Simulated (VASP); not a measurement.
# BeS (R3m) in VASP: a series of runs

BeS is run at these levels: HSE06; tasks: single point.

All numbers are computed with VASP 6.6.1; they aren't measurements. Logs are shortened: lines on timing, memory, paths and dates and some standing lists are left out, and cuts for length are marked.

### Step 1. The cell of the first run

The structure is trigonal, space group R3m (No. 160). Conventional cell: a = 3.305 Å, b = 3.305 Å, c = 8.562 Å, α = 90.00°, β = 90.00°, γ = 120.00°. Within 2.7 Å of Be (site symmetry 3m) lie 4 S at 2.05 to 2.10 Å. Within 2.7 Å of S (site symmetry 3m) lie 4 Be at 2.05 to 2.10 Å.

### Step 2. Single point, HSE06 (epitaxial 111 strain -4.0%)

File POSCAR:

```
BeS
1.0
    0.0898538628      2.4267878440      2.4267878440
    2.4267878440      0.0898538628      2.4267878440
    2.4267878440      2.4267878440      0.0898538628
Be S
1 1
Direct
    0.0021169931      0.0021169931      0.0021169931
    0.2478830069      0.2478830069      0.2478830069
```

File INCAR.step1:

```
SYSTEM = BeS
PREC     = Accurate       ! precision mode
ENCUT    = 520            ! plane-wave cutoff, eV
EDIFF    = 1E-5           ! SCF threshold, eV
ISMEAR   = 0              ! smearing method
SIGMA    = 0.01           ! smearing width, eV
LREAL    = .False.        ! projectors in reciprocal space
LASPH    = .True.         ! aspherical terms in the spheres
NELM     = 80             ! most SCF steps
ALGO     = Normal         ! electronic algorithm
ISIF     = 2              ! what is computed and relaxed
LWAVE    = .True.         ! write WAVECAR
GGA      = PE             ! functional
NBANDS   = 11             ! bands
```

File INCAR.step2:

```
SYSTEM = BeS
PREC     = Accurate       ! precision mode
ENCUT    = 520            ! plane-wave cutoff, eV
EDIFF    = 1E-7           ! SCF threshold, eV
ISMEAR   = 0              ! smearing method
SIGMA    = 0.01           ! smearing width, eV
LREAL    = .False.        ! projectors in reciprocal space
LASPH    = .True.         ! aspherical terms in the spheres
NELM     = 80             ! most SCF steps
ALGO     = Normal         ! electronic algorithm
ISIF     = 2              ! what is computed and relaxed
LWAVE    = .False.        ! write WAVECAR
LCHARG   = .True.         ! write CHGCAR
GGA      = PE             ! functional
LHFCALC  = .True.         ! exact exchange
HFSCREEN = 0.2079         ! screening, 1/A
PRECFOCK = Normal       
LELF     = .True.         ! ELF
LVHAR    = .True.       
ISTART   = 1            
NBANDS   = 11             ! bands
```

File KPOINTS:

```
regular mesh
0
Gamma
  6 6 6
  0 0 0
```

Potentials or basis: VASP PAW PBE potentials, release 64 (Be, S).

On the command line:

```console
> cat potpaw_PBE.64/Be/POTCAR potpaw_PBE.64/S/POTCAR > POTCAR
> cp INCAR.step1 INCAR
> mpirun -np 1 vasp_std > vasp.out
> cp INCAR.step2 INCAR
> mpirun -np 1 vasp_std > vasp.out
```

OUTCAR:

```text
SYSTEM = BeS
   PREC = Accurate
   ENCUT = 520
   EDIFF = 1E-7
   ISMEAR = 0
   LREAL = .False.
   LASPH = .True.
   NELM = 80
   ISIF = 2
   GGA = PE
   LHFCALC = .True.
   HFSCREEN = 0.2079
   PRECFOCK = Normal
   ISTART = 1

 ion  position               nearest neighbor table
   1  0.002  0.002  0.002-   2 2.05   2 2.05   2 2.05   2 2.10
   2  0.248  0.248  0.248-   1 2.05   1 2.05   1 2.05   1 2.10

  LATTYP: Found a trigonal (rhomboedric) cell.
 ALAT       =     3.4331723225
 COS(alpha) =     0.5366579861

  Lattice vectors:

 A1 = (   0.0898538628,   2.4267878440,   2.4267878440)
 A2 = (   2.4267878440,   0.0898538628,   2.4267878440)
 A3 = (   2.4267878440,   2.4267878440,   0.0898538628)

Analysis of symmetry for initial positions (statically):
=====================================================================
 Subroutine PRICEL returns:
 Original cell was already a primitive cell.

 Routine SETGRP: Setting up the symmetry group for a
 trigonal (rhombohedral) supercell.

 Subroutine GETGRP returns: Found  6 space group operations
 (whereof  6 operations were pure point group operations)
 out of a pool of 12 trial point group operations.

The static configuration has the point symmetry C_3v.

Analysis of symmetry for dynamics (positions and initial velocities):
=====================================================================
 Subroutine PRICEL returns:
 Original cell was already a primitive cell.

 Routine SETGRP: Setting up the symmetry group for a
 trigonal (rhombohedral) supercell.

 Subroutine GETGRP returns: Found  6 space group operations
 (whereof  6 operations were pure point group operations)
 out of a pool of 12 trial point group operations.

The dynamic configuration has the point symmetry C_3v.

 Subroutine INISYM returns: Found  6 space group operations
 (whereof  6 operations are pure point group operations),
 and found     1 'primitive' translations

----------------------------------------------------------------------------------------

                                     Primitive cell

  volume of cell :      26.9974

  direct lattice vectors                    reciprocal lattice vectors
     0.089853863  2.426787844  2.426787844    -0.217844498  0.210066606  0.210066606
     2.426787844  0.089853863  2.426787844     0.210066606 -0.217844498  0.210066606
[... 94 lines left out ...]
   TEBEG  =    0.0;   TEEND  =   0.0 temperature during run
   PSTRESS=    0.0 pullay stress
   NELECT =       8.0000    total number of electrons
   NUPDOWN=      -1.0000    fix difference up-down
   EMIN   =  10.00;   EMAX   =-10.00  energy-range for DOS
   EFERMI =   0.00;   METHOD = LEGACY
   ISMEAR =     0;   SIGMA  =   0.01  broadening in eV -4-tet -1-fermi 0-gaus
   EFERMI_NEDOS =   21; number of points for ismear=-14 and -15
   IALGO  =     38    algorithm
   IMIX   =      1    mixing-type and parameters
     AMIX     =   0.40;   BMIX     =  1.00
     AMIX_MAG =   1.60;   BMIX_MAG =  1.00
  volume/ion in A,a.u.               =      13.50        91.09
  Fermi-wavevector in a.u.,A,eV,Ry     =   1.091435  2.062512 16.207663  1.191230
  Thomas-Fermi vector in A             =   2.227680
   LORBIT       =      0    0 simple, 1 ext, 2 COOP (PROOUT), +10 PAW based schemes
   GGA     = PE    functional components
   LHFCALC =     T    Hartree Fock is set to
   PRECFOCK=normal    Normal, Fast or Accurate (Low or Medium for compatibility)
   ENCUT4O =  -1.0   cutoff for four orbital integrals eV
   NKREDX  =     1    reduce k-point grid by
   NKREDY  =     1    reduce k-point grid by
   NKREDZ  =     1    reduce k-point grid by
   AEXX    =    0.2500 exact exchange contribution
   HFSCREEN=    0.2079 screening length (either q_TF or 0.3 A-1)
   HFSCREENC=   0.2079 screening length for correlation (either q_TF or 0.3 A-1)
   ENCUTFOCK=  -1.0 apply spherical cutoff to Coloumb kernel
   IVDW    =     0    specifies the selected vdW correction
   LEPSILON=     F    determine dielectric tensor
   LRPA    =     F    only Hartree local field effects (RPA)
 non-spin polarized calculation
 Gauss-broadening in eV      SIGMA  =   0.01
  energy-cutoff  :      520.00
  volume of cell :       27.00
 maximum number of plane-waves:       740
 NGX is ok and might be reduce to    28
  NGX = 20; NGY = 20; NGZ = 20

 number of electron       8.0000000 magnetization

 Free energy of the ion-electron system (eV)
  ---------------------------------------------------
  ext. energy  EPLUGINS =         0.00000000
  ---------------------------------------------------
  free energy    TOTEN  =       -11.32538496 eV

  energy without entropy =      -11.32538496  energy(sigma->0) =      -11.32538496

 E-fermi :   4.4142     XC(G=0):  -8.2679

 val. band max:        4.3022869647   @ k =   0.0000   0.0000   0.0000
 cond. band min:       7.9805611758   @ k =   0.5000   0.5000   0.0000
 fundamental gap:      3.6782742111
 Fermi energy:         4.4141892880

 k-point     1 :       0.0000    0.0000    0.0000
  band No.  band energies     occupation
      1     -11.3902      2.00000
      2       3.7551      2.00000
      3       4.3023      2.00000
      4       4.3023      2.00000
      5      10.1545      0.00000
      6      11.2353      0.00000
      7      11.2353      0.00000
      8      11.9543      0.00000
      9      18.5307      0.00000
     10      18.5307      0.00000
     11      20.8691      0.00000
[... 309 lines left out ...]
 k-point    24 :      -0.3333    0.5000    0.1667
  band No.  band energies     occupation
      1      -8.7123      2.00000
      2      -1.2568      2.00000
      3       0.0830      2.00000
      4       0.4633      2.00000
      5      10.2065      0.00000
      6      12.0707      0.00000
      7      15.5683      0.00000
      8      16.7388      0.00000
      9      20.4462      0.00000
     10      20.7928      0.00000
     11      23.4652      0.00000

 [... further k-points ...]
[... 5 lines left out ...]
  --------------------------------------------------------------------------------------
  -------------------------------------------------------------------------------------
  Total        1.0469262      1.0469262      1.0469262     -0.6191615     -0.6191615     -0.6191615
  in kB       62.1305788     62.1305788     62.1305788    -36.7445822    -36.7445822    -36.7445822
  external PRESSURE =      62.1305788 kB  Pullay stress =       0.0000000 kB

 VOLUME and BASIS-vectors are now :
 -----------------------------------------------------------------------------
  energy-cutoff  :      520.00
  volume of cell :       27.00
      direct lattice vectors                 reciprocal lattice vectors
     0.089853863  2.426787844  2.426787844    -0.217844498  0.210066606  0.210066606
     2.426787844  0.089853863  2.426787844     0.210066606 -0.217844498  0.210066606
     2.426787844  2.426787844  0.089853863     0.210066606  0.210066606 -0.217844498

 POSITION                                       TOTAL-FORCE (eV/Angst)
 -----------------------------------------------------------------------------------
      0.01047      0.01047      0.01047        -0.000577     -0.000577     -0.000577
      1.22539      1.22539      1.22539         0.000577      0.000577      0.000577
 -----------------------------------------------------------------------------------
    total drift:                                0.000012      0.000012      0.000011

  FREE ENERGIE OF THE ION-ELECTRON SYSTEM (eV)
  ---------------------------------------------------
  free  energy   TOTEN  =       -11.3253849558 eV

  energy  without entropy=      -11.3253849558  energy(sigma->0) =      -11.32538496
```

OUTCAR.step1:

```text
SYSTEM = BeS
   PREC = Accurate
   ENCUT = 520
   EDIFF = 1E-5
   ISMEAR = 0
   LREAL = .False.
   LASPH = .True.
[... 559 lines left out ...]
      0.01047      0.01047      0.01047         0.009315      0.009315      0.009315
      1.22539      1.22539      1.22539        -0.009315     -0.009315     -0.009315
 -----------------------------------------------------------------------------------
    total drift:                               -0.000045     -0.000045     -0.000045

  FREE ENERGIE OF THE ION-ELECTRON SYSTEM (eV)
  ---------------------------------------------------
  free  energy   TOTEN  =        -9.9322002931 eV

  energy  without entropy=       -9.9322002931  energy(sigma->0) =       -9.93220029
```

OSZICAR.step1:

```text
N       E                     dE             d eps       ncg     rms          rms(c)
DAV:   1     0.212607927502E+02    0.21261E+02   -0.40535E+03   704   0.637E+02
DAV:   2    -0.897864958463E+01   -0.30239E+02   -0.29190E+02   901   0.122E+02
DAV:   3    -0.101396336636E+02   -0.11610E+01   -0.11588E+01   919   0.233E+01
DAV:   4    -0.101463729403E+02   -0.67393E-02   -0.67378E-02   820   0.208E+00
DAV:   5    -0.101464335193E+02   -0.60579E-04   -0.60578E-04   969   0.196E-01    0.616E+00
DAV:   6    -0.998336683666E+01    0.16307E+00   -0.12238E-01   828   0.178E+00    0.413E+00
DAV:   7    -0.993108869596E+01    0.52278E-01   -0.15040E-01   907   0.207E+00    0.100E+00
DAV:   8    -0.993211726234E+01   -0.10286E-02   -0.79569E-03   853   0.508E-01    0.177E-01
DAV:   9    -0.993215899137E+01   -0.41729E-04   -0.54903E-04   897   0.152E-01    0.265E-02
DAV:  10    -0.993218926265E+01   -0.30271E-04   -0.39351E-05   848   0.393E-02    0.124E-02
DAV:  11    -0.993220002430E+01   -0.10762E-04   -0.14179E-05   820   0.232E-02    0.797E-03
DAV:  12    -0.993220029314E+01   -0.26884E-06   -0.33267E-07   387   0.406E-03
   1 F= -.99322003E+01 E0= -.99322003E+01  d E =-.807497E-71
```

Run time: 18 min. Hardware: 1 thread of Oxide Virtual Turin-like, shared host; peak memory 0.22 GiB.

Results:

```
Free energy            : -11.3254 eV
Pressure               : 6.2 GPa
Band gap on the k mesh : 3.68 eV, indirect (least direct gap 5.85 eV)
```

Stress tensor (GPa, compression positive):
```
 6.21 -3.67 -3.67
-3.67  6.21 -3.67
-3.67 -3.67  6.21
```

Caveat: the cell differs from its parent crystal (epitaxial 111 strain -4.0%); the PAW data sets were made with another functional, which shifts forces and pressure a little.

### Step 3. Single point, HSE06 (epitaxial 111 strain -3.0%)

File POSCAR:

```
BeS
1.0
    0.0672913060      2.4285683494      2.4285683494
    2.4285683494      0.0672913060      2.4285683494
    2.4285683494      2.4285683494      0.0672913060
Be S
1 1
Direct
    0.0015115326      0.0015115326      0.0015115326
    0.2484884674      0.2484884674      0.2484884674
```

INCAR.step1, as its differences from that of step 2:

```diff
@@ -8,3 +8,3 @@
 LASPH    = .True.         ! aspherical terms in the spheres
-NELM     = 80             ! most SCF steps
+NELM     = 100            ! most SCF steps
 ALGO     = Normal         ! electronic algorithm
@@ -12,3 +12,4 @@
 LWAVE    = .True.         ! write WAVECAR
+LCHARG   = .False.        ! write CHGCAR
+NBANDS   = 11             ! bands
 GGA      = PE             ! functional
-NBANDS   = 11             ! bands
```

INCAR.step2, as its differences from that of step 2:

```diff
@@ -8,3 +8,3 @@
 LASPH    = .True.         ! aspherical terms in the spheres
-NELM     = 80             ! most SCF steps
+NELM     = 100            ! most SCF steps
 ALGO     = Normal         ! electronic algorithm
@@ -12,3 +12,3 @@
 LWAVE    = .False.        ! write WAVECAR
-LCHARG   = .True.         ! write CHGCAR
+LCHARG   = .False.        ! write CHGCAR
 GGA      = PE             ! functional
@@ -17,5 +17,3 @@
 PRECFOCK = Normal       
-LELF     = .True.         ! ELF
-LVHAR    = .True.       
-ISTART   = 1            
 NBANDS   = 11             ! bands
+ISTART   = 1
```

File KPOINTS:

```
Automatic mesh
0
Gamma
  6 6 6
  0 0 0
```

Potentials or basis: VASP PAW PBE potentials, release 64 (Be, S).

On the command line:

```console
> cat potpaw_PBE.64/Be/POTCAR potpaw_PBE.64/S/POTCAR > POTCAR
> cp INCAR.step1 INCAR
> mpirun -np 1 vasp_std > vasp.out
> cp INCAR.step2 INCAR
> mpirun -np 1 vasp_std > vasp.out
```

OUTCAR:

```text
SYSTEM = BeS
   PREC = Accurate
   ENCUT = 520
   EDIFF = 1E-7
   ISMEAR = 0
   LREAL = .False.
   LASPH = .True.
   NELM = 100
   ISIF = 2
   GGA = PE
   LHFCALC = .True.
   HFSCREEN = 0.2079
   PRECFOCK = Normal
   ISTART = 1

 ion  position               nearest neighbor table
   1  0.002  0.002  0.002-   2 2.06   2 2.06   2 2.06   2 2.11
   2  0.248  0.248  0.248-   1 2.06   1 2.06   1 2.06   1 2.11

  LATTYP: Found a trigonal (rhomboedric) cell.
 ALAT       =     3.4351734418
 COS(alpha) =     0.5275057249

[... 524 lines left out ...]
      5      10.0639      0.00000
      6      11.8348      0.00000
      7      15.4055      0.00000
      8      16.3365      0.00000
      9      20.2236      0.00000
     10      20.4744      0.00000
     11      23.0877      0.00000

 [... further k-points ...]
[... 5 lines left out ...]
  --------------------------------------------------------------------------------------
  -------------------------------------------------------------------------------------
  Total        0.7173934      0.7173934      0.7173934     -0.4559796     -0.4559796     -0.4559796
  in kB       41.8618382     41.8618382     41.8618382    -26.6076366    -26.6076366    -26.6076366
  external PRESSURE =      41.8618382 kB  Pullay stress =       0.0000000 kB

 VOLUME and BASIS-vectors are now :
 -----------------------------------------------------------------------------
  energy-cutoff  :      520.00
  volume of cell :       27.46
      direct lattice vectors                 reciprocal lattice vectors
     0.067291306  2.428568349  2.428568349    -0.214643343  0.208856306  0.208856306
     2.428568349  0.067291306  2.428568349     0.208856306 -0.214643343  0.208856306
     2.428568349  2.428568349  0.067291306     0.208856306  0.208856306 -0.214643343

 POSITION                                       TOTAL-FORCE (eV/Angst)
 -----------------------------------------------------------------------------------
      0.00744      0.00744      0.00744         0.001252      0.001252      0.001252
      1.22366      1.22366      1.22366        -0.001252     -0.001252     -0.001252
 -----------------------------------------------------------------------------------
    total drift:                                0.000018      0.000018      0.000019

  FREE ENERGIE OF THE ION-ELECTRON SYSTEM (eV)
  ---------------------------------------------------
  free  energy   TOTEN  =       -11.3556597684 eV

  energy  without entropy=      -11.3556597684  energy(sigma->0) =      -11.35565977
```

OUTCAR.step1:

```text
SYSTEM = BeS
   PREC = Accurate
   ENCUT = 520
   EDIFF = 1E-5
   ISMEAR = 0
   LREAL = .False.
   LASPH = .True.
[... 559 lines left out ...]
      0.00744      0.00744      0.00744         0.008418      0.008418      0.008418
      1.22366      1.22366      1.22366        -0.008418     -0.008418     -0.008418
 -----------------------------------------------------------------------------------
    total drift:                               -0.000038     -0.000038     -0.000038

  FREE ENERGIE OF THE ION-ELECTRON SYSTEM (eV)
  ---------------------------------------------------
  free  energy   TOTEN  =        -9.9661770035 eV

  energy  without entropy=       -9.9661770035  energy(sigma->0) =       -9.96617700
```

Run time: 19 min. Hardware: 1 thread of Oxide Virtual Turin-like, shared host; peak memory 0.23 GiB.

What came out:

- Free energy: -11.3557 eV
- Pressure: 4.2 GPa
- Band gap on the k mesh: 3.80 eV, indirect (least direct gap 6.13 eV)

Forces in eV/Å, atoms in the order of the input:
```
Be   0.001  0.001  0.001
S   -0.001 -0.001 -0.001
```

Stress tensor (GPa, compression positive):
```
 4.19 -2.66 -2.66
-2.66  4.19 -2.66
-2.66 -2.66  4.19
```

Caveat: the cell differs from its parent crystal (epitaxial 111 strain -3.0%); the PAW data sets were made with another functional, which shifts forces and pressure a little. A k mesh can miss the band edges.

### Step 4. Single point, HSE06 (epitaxial 111 strain -2.0%)

File POSCAR:

```
BeS
1.0
    0.0446385430      2.4302586488      2.4302586488
    2.4302586488      0.0446385430      2.4302586488
    2.4302586488      2.4302586488      0.0446385430
Be S
1 1
Direct
    0.0009896310      0.0009896310      0.0009896310
    0.2490103690      0.2490103690      0.2490103690
```

File INCAR.step1:

```
SYSTEM = BeS
ALGO = Normal
EDIFF = 1E-5
ENCUT = 520
GGA = PE
ISIF = 2
ISMEAR = 0
LASPH = .True.
LCHARG = .False.
LREAL = .False.
LWAVE = .True.
NBANDS = 11
NELM = 100
PREC = Accurate
SIGMA = 0.01
```

File INCAR.step2:

```
SYSTEM = BeS
ALGO = Normal
EDIFF = 1E-6
ENCUT = 520
GGA = PE
HFSCREEN = 0.2079
ISIF = 2
ISMEAR = 0
ISTART = 1
LASPH = .True.
LCHARG = .False.
LHFCALC = .True.
LREAL = .False.
LWAVE = .False.
NBANDS = 11
NELM = 100
PREC = Accurate
PRECFOCK = Normal
SIGMA = 0.01
```

File KPOINTS:

```
k-points
0
Gamma
  6 6 6
  0 0 0
```

On the command line:

```console
> cat potpaw_PBE.64/Be/POTCAR potpaw_PBE.64/S/POTCAR > POTCAR
> cp INCAR.step1 INCAR
> mpirun -np 1 vasp_std > vasp.out
> cp INCAR.step2 INCAR
> mpirun -np 1 vasp_std > vasp.out
```

Run time: 12 min. Hardware: 1 thread of Oxide Virtual Turin-like, shared host; peak memory 0.23 GiB.

It converged, with:

| Quantity | Value |
| --- | --- |
| Free energy | -11.3757 eV |
| Pressure | 2.3 GPa |
| Band gap on the k mesh | 3.91 eV, indirect (least direct gap 6.39 eV) |

Forces in eV/Å, atoms in the order of the input:
```
Be  -0.001 -0.001 -0.001
S    0.001  0.001  0.001
```

Stress tensor (GPa, compression positive):
```
 2.31 -1.70 -1.70
-1.70  2.31 -1.70
-1.70 -1.70  2.31
```

Levels at points of the mesh, in eV from the valence-band top:
| k point | band 1 | band 2 | band 3 | band 4 | band 5 | band 6 | band 7 | band 8 |
| --- | --- | --- | --- | --- | --- | --- | --- | --- |
| (0.00, 0.00, 0.00) | -15.33 | -0.24 | 0.00 | 0.00 | 6.39 | 6.91 | 6.91 | 7.30 |
| (0.50, 0.00, 0.00) | -13.44 | -6.58 | -1.33 | -1.24 | 6.52 | 7.54 | 7.74 | 12.51 |
| (0.50, 0.50, 0.00) | -12.85 | -5.75 | -3.16 | -2.91 | 3.91 | 5.87 | 14.54 | 14.64 |
| (0.50, 0.50, 0.50) | -13.60 | -6.62 | -1.07 | -1.07 | 6.85 | 7.84 | 7.84 | 12.69 |

Caveat: the cell differs from its parent crystal (epitaxial 111 strain -2.0%); the PAW data sets were made with another functional, which shifts forces and pressure a little. A k mesh can miss the band edges.

### Step 5. Summary

| cell | gap on the mesh (eV) | pressure (GPa) |
| --- | --- | --- |
| a = 3.433 Å, angles 57.5°, 2 atoms | 3.68 | 6.2 |
| a = 3.435 Å, angles 58.2°, 2 atoms | 3.80 | 4.2 |
| a = 3.437 Å, angles 58.8°, 2 atoms | 3.91 | 2.3 |

Alike in all rows: task single point; level HSE06; potentials or basis VASP PAW PBE potentials, release 64 (Be, S); no spin polarisation; k mesh 6 × 6 × 6; cutoff (eV) 520; smearing gaussian 0.01 eV.

Caveats: the PAW data sets were made with another functional, which shifts forces and pressure a little.

Absolute energies hang on the potentials; compare differences alone.
